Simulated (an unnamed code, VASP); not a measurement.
**Two plane-wave programs on LiCl**

INCAR

```
PREC     = Accurate       # precision mode
ENCUT    = 750            # plane-wave cutoff, eV
EDIFF    = 1E-6           # SCF threshold, eV
ISMEAR   = 0              # smearing method
SIGMA    = 0.01           # smearing width, eV
LREAL    = False          # projectors in reciprocal space
LASPH    = True           # aspherical terms in the spheres
NELM     = 120            # most SCF steps
ALGO     = Normal         # electronic algorithm
ISIF     = 2              # what is computed and relaxed
LWAVE    = False          # write WAVECAR
LCHARG   = False          # write CHGCAR
GGA      = PS             # functional
NBANDS   = 18             # bands
GGA_COMPAT= False
```

File KPOINTS:

```
Automatic mesh
0
Gamma
  5 5 3
```

POSCAR

```
LiCl
1.0
    3.9248822100      0.0000000000      0.0000000000
   -1.9624411050      3.3990477007      0.0000000000
    0.0000000000      0.0000000000      6.3571610000
Li Cl
2 2
Direct
    0.6666666667      0.3333333333      0.8760170000
    0.3333333333      0.6666666667      0.3760170000
    0.6666666667      0.3333333333      0.4989840000
    0.3333333333      0.6666666667      0.9989840000
```

Input for the unnamed code:

```yaml
crystal:
  lattice:
    a: 3.92488221
    b: 3.92488221
    c: 6.357161
    alpha: 90.0
    beta: 90.0
    gamma: 120.0
  space_group: 186
  atoms:
    - { symbol: Li, position: [0.6666666666666666, 0.3333333333333333, 0.876017] }
    - { symbol: Cl, position: [0.6666666666666666, 0.3333333333333333, 0.498984] }
basis:
  ecutwfc: 476.19925930478996
kpoints:
  mp_grid:
    grid: [5, 5, 3]
    shift: [0.0, 0.0, 0.0]
hamiltonian:
  xc: pbesol
scf:
  occupations:
    method: fixed
output:
  optics:
    de: 0.05
    nscf_kmesh:
      grid: [7, 7, 4]
```

Alike in both runs: task single point; functional PBEsol; k mesh 5 × 5 × 3; no spin polarisation.

|  | VASP | unnamed code |
| --- | --- | --- |
| version | VASP 6.6.1 | unnamed code |
| potentials or method | VASP PAW PBE potentials, release 64 (Li_sv, Cl), cutoff 750 eV | plane waves, PAW |
| occupations | gaussian, width 0.01 eV | fixed |
| valence electrons in the cell | 20 | 20 |

```tsv
	VASP	unnamed code	unnamed code less VASP
gap on the k mesh at the Fermi level (eV)	5.73	5.74	+0.001
```

VASP's potentials were made for PBE, not for PBEsol.
